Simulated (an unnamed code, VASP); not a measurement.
WS2: VASP beside the unnamed code

```xyz
6
Lattice="3.1832 0.0000 0.0000 -1.5916 2.7567 0.0000 0.0000 0.0000 23.6688" Properties=species:S:1:pos:R:3 pbc="T T T"
W     1.5916    0.9189    8.5842
W     0.0000    1.8378   15.0845
S     1.5916    0.9189   16.6435
S     0.0000    1.8378   10.1434
S     1.5916    0.9189   13.5253
S     0.0000    1.8378    7.0253
```

Alike in both runs: task relaxation of cell and atoms; functional r2SCAN; k mesh 10 × 10 × 2; occupations fermi-dirac, width 0.05 eV; no spin polarisation.

```csv
,VASP,unnamed code
version,VASP 6.6.1,unnamed code
potentials or method,"VASP PAW PBE potentials, release 64 (W_sv, S)",unnamed-code PAW
plane-wave cutoff (eV),600,500
valence electrons in the cell,52,52
```

```csv
,VASP,unnamed code,unnamed code less VASP
"gap on the k mesh at the Fermi level, each at its own relaxed structure (eV)",1.78,1.78,+0.004
relaxed volume (Å³/atom),34.63,34.61,-0.022
relaxed length of the cell vector where the two differ most in proportion (Å),23.673,23.688,+0.0153
```

VASP's potentials were made for PBE, not for r2SCAN.

Neither program's run includes spin-orbit coupling. Noted on the unnamed code's run: the plane-wave basis is chosen anew once the cell has moved, so the energies of steps on either side of that aren't comparable.

How long it took:

- unnamed code: 134 s of wall time on 2 threads of an Intel Xeon at 2.5 GHz (Skylake/Cascade Lake), started by `dft run input.yaml --threads 2 --pin off --max-ram 5632MiB --backend cpu --events-out ev --progress --plain --runs-dir out`.

Each time is that of a single run on a shared host, so it is rough. The unnamed code's time covers its whole relaxation, of 4 steps. The unnamed code was a development build.
